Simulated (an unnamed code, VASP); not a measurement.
## Two plane-wave programs on LiTaO3

File INCAR:

```
  PREC = Accurate
  ENCUT = 650
  EDIFF = 1E-8
  ISMEAR = -1
  SIGMA = 0.02
  LREAL = F
  LASPH = T
  NELM = 200
  ALGO = Normal
  ISIF = 2
  LWAVE = F
  LCHARG = F
  LMAXMIX = 4
  LDAU = T
  LDAUTYPE = 2
  LDAUL = -1 2 -1
  LDAUU = 0 6 0
  LDAUJ = 0 0 0
  LDAUPRINT = 1
  GGA = PE
  LEFG = T
  NBANDS = 43
  GGA_COMPAT = F
```

KPOINTS

```
Automatic mesh
0
Gamma
  5 5 5
```

Contents of POSCAR:

```
LiTaO3
1.0
    2.5770000000      1.4878316437      4.5943333333
   -2.5770000000      1.4878316437      4.5943333333
    0.0000000000     -2.9756632874      4.5943333333
Li Ta O
2 2 6
Direct
    0.2823595015      0.2823595015      0.2823595015
    0.7823595015      0.7823595015      0.7823595015
    0.0004188987      0.0004188987      0.0004188987
    0.5004188987      0.5004188987      0.5004188987
    0.1148270733      0.3680084404      0.7254860861
    0.7254860861      0.1148270733      0.3680084404
    0.3680084404      0.7254860861      0.1148270733
    0.2254860861      0.8680084404      0.6148270733
    0.8680084404      0.6148270733      0.2254860861
    0.6148270733      0.2254860861      0.8680084404
```

Input for the unnamed code:

```yaml
crystal:
  lattice:
    - [2.577, 1.4878316437, 4.5943333333]
    - [-2.577, 1.4878316437, 4.5943333333]
    - [0.0, -2.9756632874, 4.5943333333]
  atoms:
    - { symbol: Li, position: [0.2823595015, 0.2823595015, 0.2823595015] }
    - { symbol: Li, position: [0.7823595015, 0.7823595015, 0.7823595015] }
    - { symbol: Ta, position: [0.0004188987, 0.0004188987, 0.0004188987] }
    - { symbol: Ta, position: [0.5004188987, 0.5004188987, 0.5004188987] }
    - { symbol: O, position: [0.1148270733, 0.3680084404, 0.7254860861] }
    - { symbol: O, position: [0.7254860861, 0.1148270733, 0.3680084404] }
    - { symbol: O, position: [0.3680084404, 0.7254860861, 0.1148270733] }
    - { symbol: O, position: [0.2254860861, 0.8680084404, 0.6148270733] }
    - { symbol: O, position: [0.8680084404, 0.6148270733, 0.2254860861] }
    - { symbol: O, position: [0.6148270733, 0.2254860861, 0.8680084404] }
kpoints:
  mp_grid: { grid: [5, 5, 5] }
scf:
  occupations: { method: fermi_dirac, width: 0.02 }
hamiltonian:
  xc: pbe
  pseudopotentials: { kind: paw }
  hubbard: { sites: [{ species: Ta, l: d, u_eff: 6.0 }], double_counting: fll }
output:
  forces: true
  stress: true
  populations: true
  efg:
    quadrupole_moments_barn: { Li: -0.0401, Ta: 3.17, O: -0.02558 }
    contact_densities: true
```

Alike in both runs: task electric field gradients; functional PBE; k mesh 5 × 5 × 5; occupations fermi-dirac, width 0.02 eV; no spin polarisation; Hubbard terms Ta d U = 6.0 eV.

|  | VASP | unnamed code |
| --- | --- | --- |
| version | VASP 6.6.1 | unnamed code |
| potentials or method | VASP PAW PBE potentials, release 64 (Li_sv, Ta_pv, O) | plane-wave PAW, scalar-relativistic |
| plane-wave cutoff (eV) | 650 | 420 |
| valence electrons in the cell | 64 | 68 |

```tsv
	VASP	unnamed code	unnamed code less VASP
gap on the k mesh at the Fermi level (eV)	4.73	4.68	-0.051
pressure (GPa)	11.4	6.1	-5.35
traceless stress, the component that is largest in VASP (GPa)	-0.44	0.32	+0.759
rms of the force components (eV/Å)	0.539	0.190	-0.3491
size of Vzz on the site where it differs most (V/Å²)	24.2	31.6	+7.39
```

The programs project onto different local orbitals, so the same U acts differently, and such runs can settle in different states. Atom by atom the forces differ by 0.351 eV/Å (rms over components). VASP's potentials hold 64 valence electrons a cell and the unnamed code's 68, so a difference there can come from the potentials and not from the codes.

Spin-orbit coupling is off throughout.

Run times:

- unnamed code: 8.3 s of wall time on 1 thread of an AMD EPYC 9R45 (Zen 5), started by `dft run input.yaml --threads 1 --pin off --max-ram 3072MiB --backend cpu --events-out ev --progress --plain --runs-dir out`.

Each time is that of a single run on a shared host, so it is rough. A run may also have computed things that aren't shown. The unnamed code was a development build. These times show the scale of the cost.
